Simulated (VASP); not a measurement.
# ZnGe2N4: single point with PBE

Crystal: ZnGe2N4.

```
Zn Ge N
1.0
     5.29830    0.00000    0.00000
     0.00000    5.29830    0.00000
     0.00000    0.00000    2.85735
Zn Ge N
1 2 4
Cartesian
  0.0000 0.0000 0.0000
  0.0000 2.6491 1.4287
  2.6491 0.0000 1.4287
  1.3318 1.3318 0.0000
  3.9665 1.3318 0.0000
  3.9665 3.9665 0.0000
  1.3318 3.9665 0.0000
```

The cell was generated, and may not be a known phase.

```
Program             : VASP 6.6.1
Task                : single point
Functional          : PBE
Potentials or basis : VASP PAW PBE potentials, release 64 (Zn, Ge_d, N)
Cutoff              : 600 eV
k mesh              : 3 × 3 × 5
Occupations         : gaussian, width 0.2 eV
Spin                : no spin polarisation
```

```
Pressure               : 0.4 GPa
Largest force          : 0.132 eV/Å
Band gap on the k mesh : zero (bands 30 and 31 overlap by 0.72 eV)
```

Forces on the atoms (eV/Å):
```
Zn   0.000  0.000  0.000
Ge   0.000  0.000  0.000
Ge   0.000  0.000  0.000
N    0.093  0.093  0.000
N   -0.093  0.093  0.000
N   -0.093 -0.093  0.000
N    0.093 -0.093  0.000
```

Stress tensor (GPa, compression positive):
```
 0.63  0.00  0.00
 0.00  0.63  0.00
 0.00  0.00 -0.21
```

Levels at points of the mesh, in eV from the Fermi level:
```tsv
k point	band 28	band 29	band 30	band 31	band 32	band 33
(0.00, 0.00, 0.00)	0.02	0.02	0.30	0.46	1.74	3.40
```

Run time: 45 s on 1 thread of Intel(R) Xeon(R) Processor (Emerald Rapids), on a shared host, peak memory 0.2 GiB.

Caveat: the k points lie up to 0.44 Å⁻¹ apart, too coarse for converged energies and pressures of a metal.
